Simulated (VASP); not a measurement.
# Tc (Fm-3m) in VASP: a series of runs, part 2 of 2

VASP 6.6.1.

## 4. Single point, PBE

Input file INCAR:

```
PREC = Accurate
ENCUT = 500
EDIFF = 1E-6
ISMEAR = 1
SIGMA = 0.15
LREAL = F
LASPH = T
NELM = 120
ALGO = Normal
ISIF = 2
LWAVE = F
LCHARG = T
GGA = PE
LELF = T
LVHAR = T
NBANDS = 12
GGA_COMPAT = F
```

Input file KPOINTS:

```
Automatic mesh
0
Gamma
  14 14 14
```

Input file POSCAR:

```
Tc
1.0
    0.0000000000      1.9500000000      1.9500000000
    1.9500000000      0.0000000000      1.9500000000
    1.9500000000      1.9500000000      0.0000000000
Tc
1
Direct
    0.0000000000      0.0000000000      0.0000000000
```

Potentials or basis: VASP PAW PBE potentials, release 64 (Tc_pv).

Run with:

```console
$ cat potpaw_PBE.64/Tc_pv/POTCAR > POTCAR
$ mpirun -np 1 vasp_std > vasp.out
```

OUTCAR:

```text
PREC = Accurate
   ENCUT = 500
   EDIFF = 1E-6
   ISMEAR = 1
   LREAL = F
   LASPH = T
   NELM = 120
   ISIF = 2
   GGA = PE

 ion  position               nearest neighbor table
   1  0.000  0.000  0.000-

  LATTYP: Found a face centered cubic cell.
 ALAT       =     3.9000000000

  Lattice vectors:

 A1 = (   0.0000000000,   1.9500000000,   1.9500000000)
 A2 = (   1.9500000000,   0.0000000000,   1.9500000000)
 A3 = (   1.9500000000,   1.9500000000,   0.0000000000)

Analysis of symmetry for initial positions (statically):
=====================================================================
 Subroutine PRICEL returns:
 Original cell was already a primitive cell.

 Routine SETGRP: Setting up the symmetry group for a
 face centered cubic supercell.

 Subroutine GETGRP returns: Found 48 space group operations
 (whereof 48 operations were pure point group operations)
 out of a pool of 48 trial point group operations.

The static configuration has the point symmetry O_h .

Analysis of symmetry for dynamics (positions and initial velocities):
=====================================================================
 Subroutine PRICEL returns:
 Original cell was already a primitive cell.

 Routine SETGRP: Setting up the symmetry group for a
 face centered cubic supercell.

 Subroutine GETGRP returns: Found 48 space group operations
 (whereof 48 operations were pure point group operations)
 out of a pool of 48 trial point group operations.

The dynamic configuration has the point symmetry O_h .

 Subroutine INISYM returns: Found 48 space group operations
 (whereof 48 operations are pure point group operations),
 and found     1 'primitive' translations

----------------------------------------------------------------------------------------

                                     Primitive cell

  volume of cell :      14.8297

  direct lattice vectors                    reciprocal lattice vectors
     0.000000000  1.950000000  1.950000000    -0.256410256  0.256410256  0.256410256
     1.950000000  0.000000000  1.950000000     0.256410256 -0.256410256  0.256410256
     1.950000000  1.950000000  0.000000000     0.256410256  0.256410256 -0.256410256

  length of vectors
     2.757716447  2.757716447  2.757716447     0.444115592  0.444115592  0.444115592

  position of ions in fractional coordinates (direct lattice)
     0.000000000  0.000000000  0.000000000

  ion indices of the primitive-cell ions
   primitive index   ion index
                 1           1

----------------------------------------------------------------------------------------

 KPOINTS: Automatic mesh

Automatic generation of k-mesh.
 Grid dimensions read from file:
 generate k-points for:   14   14   14

 Generating k-lattice:

  Cartesian coordinates                     Fractional coordinates (reciprocal lattice)
    -0.018315018  0.018315018  0.018315018     0.071428571  0.000000000  0.000000000
     0.018315018 -0.018315018  0.018315018     0.000000000  0.071428571  0.000000000
     0.018315018  0.018315018 -0.018315018     0.000000000  0.000000000  0.071428571

  Length of vectors
     0.031722542  0.031722542  0.031722542

  Shift w.r.t. Gamma in fractional coordinates (k-lattice)
     0.000000000  0.000000000  0.000000000

 Subroutine IBZKPT returns following result:
 ===========================================

 Found    104 irreducible k-points:

 Following reciprocal coordinates:
            Coordinates               Weight
  0.000000  0.000000  0.000000      1.000000
  0.071429  0.000000  0.000000      8.000000
  0.142857  0.000000  0.000000      8.000000
  0.214286  0.000000  0.000000      8.000000
  0.285714  0.000000  0.000000      8.000000
  0.357143  0.000000  0.000000      8.000000
[... 16 lines left out ...]
  0.214286  0.142857  0.000000     24.000000
  0.285714  0.142857  0.000000     24.000000
 [... further k-points ...]
   k-points           NKPTS =    104   k-points in BZ     NKDIM =    104   number of bands    NBANDS=     12
   number of dos      NEDOS =    301   number of ions     NIONS =      1
   total plane-waves  NPLWV =   8000
   dimension x,y,z NGX =    20 NGY =   20 NGZ =   20
   dimension x,y,z NGXF=    40 NGYF=   40 NGZF=   40
   ions per type =               1
   NGX,Y,Z   is equivalent  to a cutoff of  12.06, 12.06, 12.06 a.u.
   NGXF,Y,Z  is equivalent  to a cutoff of  24.11, 24.11, 24.11 a.u.
 SYSTEM =  unknown system
   PREC   = accura    normal or accurate (medium, high low for compatibility)
   ISTART =      0    job   : 0-new  1-cont  2-samecut
   ICHARG =      2    charge: 1-file 2-atom 10-const
   ISPIN  =      1    spin polarized calculation?
   LNONCOLLINEAR =      F non collinear calculations
   LSORBIT =      F    spin-orbit coupling
   LASPH  =      T    aspherical Exc in radial PAW
   ENCUT  =  500.0 eV  36.75 Ry    6.06 a.u.   5.03  5.03  5.03*2*pi/ulx,y,z
   NELM   =    120;   NELMIN=  2; NELMDL= -5     # of ELM steps
   EDIFF  = 0.1E-05   stopping-criterion for ELM
   LREAL  =      F    real-space projection
   EDIFFG = 0.1E-04   stopping-criterion for IOM
   NSW    =      0    number of steps for IOM
   IBRION =     -1    ionic relax: 0-MD 1-quasi-New 2-CG
   NFREE  =      0    steps in history (QN), initial steepest desc. (CG)
   ISIF   =      2    stress and relaxation
   ISYM   =      2    0-nonsym 1-usesym 2-fastsym
   POTIM  = 0.5000    time-step for ionic-motion
   TEBEG  =    0.0;   TEEND  =   0.0 temperature during run
   PSTRESS=    0.0 pullay stress
   NELECT =      13.0000    total number of electrons
   NUPDOWN=      -1.0000    fix difference up-down
   EMIN   =  10.00;   EMAX   =-10.00  energy-range for DOS
   EFERMI =   0.00;   METHOD = LEGACY
   ISMEAR =     1;   SIGMA  =   0.15  broadening in eV -4-tet -1-fermi 0-gaus
   EFERMI_NEDOS =   21; number of points for ismear=-14 and -15
   IALGO  =     38    algorithm
   IMIX   =      4    mixing-type and parameters
     AMIX     =   0.40;   BMIX     =  1.00
     AMIX_MAG =   1.60;   BMIX_MAG =  1.00
  volume/ion in A,a.u.               =      14.83       100.08
  Fermi-wavevector in a.u.,A,eV,Ry     =   1.566792  2.960808 33.400086  2.454837
  Thomas-Fermi vector in A             =   2.669068
   LORBIT       =      0    0 simple, 1 ext, 2 COOP (PROOUT), +10 PAW based schemes
   GGA     = PE    functional components
   LHFCALC =     F    Hartree Fock is set to
   AEXX    =    0.0000 exact exchange contribution
   IVDW    =     0    specifies the selected vdW correction
   LEPSILON=     F    determine dielectric tensor
   LRPA    =     F    only Hartree local field effects (RPA)
 non-spin polarized calculation
 Methfessel and Paxton  Order N= 1 SIGMA  =   0.15
  energy-cutoff  :      500.00
  volume of cell :       14.83
 maximum number of plane-waves:       388
   NGX =  9   NGY =  9   NGZ =  9

 number of electron      13.0000003 magnetization

 Free energy of the ion-electron system (eV)
  ---------------------------------------------------
  ext. energy  EPLUGINS =         0.00000000
  ---------------------------------------------------
  free energy    TOTEN  =       -10.27742560 eV

  energy without entropy =      -10.27773076  energy(sigma->0) =      -10.27752732

 E-fermi :  12.1858     XC(G=0): -13.5919

 val. band max:       12.1600612164   @ k =  -0.4286   0.2857   0.1429
 cond. band min:      12.2197252349   @ k =   0.3571   0.2143   0.0000
 fundamental gap:      0.0596640185
 Fermi energy:        12.1858081876

 k-point     1 :       0.0000    0.0000    0.0000
  band No.  band energies     occupation
      1     -26.1701      2.00000
      2     -26.1701      2.00000
      3     -26.1701      2.00000
      4       4.8841      2.00000
      5      10.5169      2.00000
      6      10.5169      2.00000
      7      10.5169      2.00000
      8      13.0148     -0.00000
      9      13.0148     -0.00000
     10      26.2642      0.00000
     11      31.6941      0.00000
     12      31.6941      0.00000
[... 331 lines left out ...]
 k-point    24 :       0.2857    0.1429    0.0000
  band No.  band energies     occupation
      1     -26.7459      2.00000
      2     -26.3256      2.00000
      3     -26.3140      2.00000
      4       7.2070      2.00000
      5       9.2095      2.00000
      6      10.8120      2.00000
      7      11.5484      2.00000
      8      12.8915     -0.00000
      9      13.8800     -0.00000
     10      27.7012      0.00000
     11      29.8363      0.00000
     12      32.5017      0.00000

 [... further k-points ...]

------------------------ aborting loop because EDIFF is reached ----------------------------------------

  FORCE on cell =-STRESS in cart. coord.  units (eV):
  Direction    XX          YY          ZZ          XY          YZ          ZX
  --------------------------------------------------------------------------------------
  -------------------------------------------------------------------------------------
  Total       -0.6445177     -0.6445177     -0.6445177     -0.0000000     -0.0000000      0.0000000
  in kB      -69.6324377    -69.6324377    -69.6324377     -0.0000000     -0.0000000      0.0000000
  external PRESSURE =     -69.6324377 kB  Pullay stress =       0.0000000 kB

 VOLUME and BASIS-vectors are now :
 -----------------------------------------------------------------------------
  energy-cutoff  :      500.00
  volume of cell :       14.83
      direct lattice vectors                 reciprocal lattice vectors
     0.000000000  1.950000000  1.950000000    -0.256410256  0.256410256  0.256410256
     1.950000000  0.000000000  1.950000000     0.256410256 -0.256410256  0.256410256
     1.950000000  1.950000000  0.000000000     0.256410256  0.256410256 -0.256410256

 POSITION                                       TOTAL-FORCE (eV/Angst)
 -----------------------------------------------------------------------------------
      0.00000      0.00000      0.00000         0.000000      0.000000     -0.000000
 -----------------------------------------------------------------------------------
    total drift:                               -0.000000     -0.000000     -0.000000

  FREE ENERGIE OF THE ION-ELECTRON SYSTEM (eV)
  ---------------------------------------------------
  free  energy   TOTEN  =       -10.2774256011 eV

  energy  without entropy=      -10.2777307569  energy(sigma->0) =      -10.27752732
```

Wall time 13 s (1 thread of AMD EPYC 7R13 (Zen 3), shared host); peak memory 0.1 GiB.

What came out:

```yaml
Free_energy: -10.2774 eV
Pressure: -7.0 GPa
Band_gap_on_the_k_mesh: zero (an odd number of electrons rules out a gap without spin polarisation)
```

Levels at points of the mesh, in eV from the Fermi level:
```csv
k point,band 5,band 6,band 7,band 8,band 9,band 10
"(0.00, 0.00, 0.00)",-1.67,-1.67,-1.67,0.83,0.83,14.08
"(0.50, 0.00, 0.00)",-1.82,-1.82,1.24,2.76,2.76,10.41
"(0.50, 0.50, 0.00)",-5.05,2.71,3.31,3.31,3.78,12.89
```

Caveat: the cell stands under tension.

## 5. The runs side by side

| smearing | gap on the mesh (eV) | pressure (GPa) |
| --- | --- | --- |
| methfessel-paxton 0.2 eV | none | -7.0 |
| fermi-dirac 0.15 eV | none | -6.4 |
| methfessel-paxton 0.15 eV | none | -7.0 |

Alike in all rows: task single point; level PBE; potentials or basis VASP PAW PBE potentials, release 64 (Tc_pv); no spin polarisation; cell as given; k mesh 14 × 14 × 14; cutoff (eV) 500.

Caveats: the cell stands under tension.

Total energies depend on the potentials used, so only differences within one code and one set of settings carry meaning.

The gap in the log of VASP goes by the Fermi energy; the results here count the filled bands.